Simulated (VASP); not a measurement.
Set up this calculation in VASP 6.6.1, as the native input.

| Item | Value |
| --- | --- |
| Task | single point |
| Functional | PBE |
| Potentials or basis | VASP PAW PBE potentials, release 64 (K_sv, Se, Y_sv) |
| Cutoff | 520 eV |
| k mesh | 2 × 2 × 2 |
| Occupations | fermi-dirac, width 0.02 eV |
| Spin | no spin polarisation |
| Dipole correction | no |
| Further INCAR settings | LREAL = Auto; ALGO = Normal; EDIFF = 1e-06; NBANDS = 78 |

The structure of KYSe2 lies in POSCAR:

```
KYSe2
1.0
    8.7182360000      0.0000000000      0.0000000000
    0.0000000000      8.7182360000      0.0000000000
    0.0000000000      0.0000000000      5.9217610000
K Se Y
4 8 4
Direct
    0.0052730851      0.0011865933     -0.0016793991
   -0.0121689755      0.5032780714     -0.0022415629
    0.4981558196     -0.0042172522      0.0053430052
    0.5051250046      0.5077628089      0.0094377331
   -0.0086564530     -0.0051231694      0.4889081137
    0.2548973210      0.2582166851      0.0200165120
    0.0065442138      0.5070978808      0.4990297650
    0.2504449295      0.7501290399      0.0065534560
    0.5086549619     -0.0017407191      0.5007275707
    0.7553677143      0.2496650699      0.0029242990
    0.5024772213      0.4985156401      0.5096923027
    0.7487388504      0.7515186558     -0.0082497419
    0.2468870996      0.2567868087      0.4982203774
    0.2410050611      0.7471447206      0.4841661121
    0.7480341207      0.2457110590      0.5008957639
    0.7545069897      0.7484689563      0.5015474282
```

The input as run:

INCAR

```
SYSTEM = KYSe2
  ALGO = Normal
  EDIFF = 1E-6
  ENCUT = 520
  GGA = PE
  ISIF = 2
  ISMEAR = -1
  LASPH = .True.
  LCHARG = .True.
  LELF = .True.
  LREAL = Auto
  LVHAR = .True.
  LWAVE = .False.
  NBANDS = 78
  NELM = 100
  PREC = Accurate
  SIGMA = 0.02
```

KPOINTS

```
k-points
0
Gamma
  2 2 2
  0 0 0
```

Potentials or basis: VASP PAW PBE potentials, release 64 (K_sv, Se, Y_sv).

The run is started by

```bash
$ cat potpaw_PBE.64/K_sv/POTCAR potpaw_PBE.64/Se/POTCAR potpaw_PBE.64/Y_sv/POTCAR > POTCAR
$ mpirun -np 1 vasp_std > vasp.out
```

It gave:

```yaml
Pressure: -0.1 GPa
Largest_force: 0.480 eV/Å
Band_gap_on_the_k_mesh: 0.19 eV
```

Caveat: the k points lie up to 0.53 Å⁻¹ apart; the atoms stand as in a frame of molecular dynamics.

Wall time 18 min on 1 thread of Intel Xeon 8259CL, on a shared host, peak memory 0.64 GiB.
